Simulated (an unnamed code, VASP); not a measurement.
# Two plane-wave programs on P

```xyz
4
Lattice="3.3398 0.0000 0.0000 0.0000 35.3815 0.0000 0.0000 0.0000 4.7057" Properties=species:S:1:pos:R:3 pbc="T T T"
P     0.0000   34.3473    2.7967
P     0.0000    1.0341    1.9089
P     1.6699    1.0341    0.4439
P     1.6699   34.3473    4.2618
```

Change from the starting cell: equal strain along all axes, cell held, atoms relaxed: +1.5 %.

Alike in both runs: functional r2SCAN; k mesh 8 × 1 × 6; occupations gaussian, width 0.02 eV; no spin polarisation.

The unnamed code relaxed the structure, and its values are those at the end. VASP's run is a single point on that final structure, the one shown.

```csv
,VASP,unnamed code
version,VASP 6.6.1,unnamed code
potentials or method,"VASP PAW PBE potentials, release 64 (P)","scalar-relativistic, plane waves, PAW"
plane-wave cutoff (eV),520,500
valence electrons in the cell,20,20
```

The unnamed code gave:

* gap on the k mesh at the Fermi level (eV): 1.24
* least direct gap on the mesh (eV): 1.24
* rms of the force components (eV/Å): 0.000

Q: Estimate VASP's values.

A: gap on the k mesh at the Fermi level (eV): 1.27; least direct gap on the mesh (eV): 1.27; rms of the force components (eV/Å): 0.052.

VASP's potentials were made for PBE, not for r2SCAN. The functional is the same, so the differences come from potentials, cutoffs and numerics. The unnamed code's warnings: stress scf threshold loose.

Cost of the runs:

|  | unnamed code | VASP |
| --- | --- | --- |
| wall time | 103 s | not given |
| run on | 1 thread | 1 core |
| processor | Arm Neoverse V2 | Intel Xeon 8259CL |
| launch command | `dft run input.yaml --threads 1 --pin off --max-ram 2560MiB --backend cpu --events-out ev --progress --plain --runs-dir out` | `mpirun -np 1 vasp_std > vasp.out` |

Each run was timed once on a host shared with other jobs, which can slow it. The unnamed code's time covers its whole relaxation, of 4 steps. The unnamed code was a development build. These times show the scale of the cost.
